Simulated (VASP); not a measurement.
Here is a VASP 6.6.1 calculation.

The input INCAR:

```
SYSTEM = YHf7O15
  PREC = Accurate
  ENCUT = 520
  EDIFF = 1E-6
  ISMEAR = 0
  SIGMA = 0.01
  LREAL = .FALSE.
  LASPH = .TRUE.
  NELM = 200
  ALGO = Normal
  ISIF = 2
  LWAVE = .FALSE.
  LCHARG = .FALSE.
  ISPIN = 2
  MAGMOM = 0 0.05 0 0 0.07 0 0 0.03 0.03 0 0 0.01 0 0 0.02 0.01 0 0 0.01 0.01 0 0.01 0.01
  LORBIT = 11
  NUPDOWN = 1.0
  LMAXMIX = 4
  GGA = PE
  NBANDS = 106
  GGA_COMPAT = .FALSE.
```

KPOINTS

```
Automatic mesh
0
Gamma
  1 1 1
  0.25 0.25 0.25
```

The input POSCAR:

```
YHf7O15
1.0
   -0.8929106200      5.2124939800      5.2775973300
    4.2687115500      0.0000000000      5.2725637200
    5.1616221700      5.2124939800     -0.0050336100
Hf Y O
7 1 15
Direct
    0.4429243974      0.2637999772      0.0120570222
    0.9501739582      0.7742913331      0.5147903202
    0.0068069652      0.7785390019      0.9520867804
    0.5118497975      0.2792375641      0.4421140349
    0.0657369406      0.2305341249      0.4843176803
    0.5541555205      0.7337959615      0.9862903783
    0.9845764178      0.2243107376      0.0557856897
    0.4875594265      0.7196694029      0.5529167249
    0.1286893167      0.8490844327      0.6117604011
    0.6422193623      0.3322823766      0.1009394047
    0.1015477701      0.4175356599      0.1366819876
    0.6229962079      0.9063690683      0.6296654957
    0.3587264399      0.6520217668      0.9085557340
    0.8684430741      0.1618804409      0.3942631389
    0.3876463051      0.1015473015      0.3590768057
    0.8962055164      0.5809849637      0.8612856520
    0.2983070853      0.0251535721      0.0505856437
    0.0336511619      0.1329712748      0.8004271431
    0.5625264419      0.6012633191      0.2919522016
    0.1900290477      0.4723134875      0.4626162869
    0.6962191536      0.9650575139      0.9606708161
    0.4599233304      0.3603577490      0.7006851866
    0.9488790173      0.8761276063      0.2047683217
```

Potentials or basis: VASP PAW PBE potentials, release 64 (Hf_pv, Y_sv, O).

The run is started by

```bash
$ cat potpaw_PBE.64/Hf_pv/POTCAR potpaw_PBE.64/Y_sv/POTCAR potpaw_PBE.64/O/POTCAR > POTCAR
$ mpirun -np 1 vasp_std > vasp.out
```

(1) Predict the pressure.

(2) What does it give for the largest force?

## Answers

(1) -1.0 GPa.

(2) 0.219 eV/Å.

Caveat: the k points lie up to 0.55 Å⁻¹ apart; the total moment is fixed, so each spin has its own Fermi level and the state may be an excited one.

The PBE single point behind this (23 atoms in its input) took 5.9 min (wall time) on one MPI rank of Intel Xeon 8481C. The host was shared with other jobs, which can slow a run.
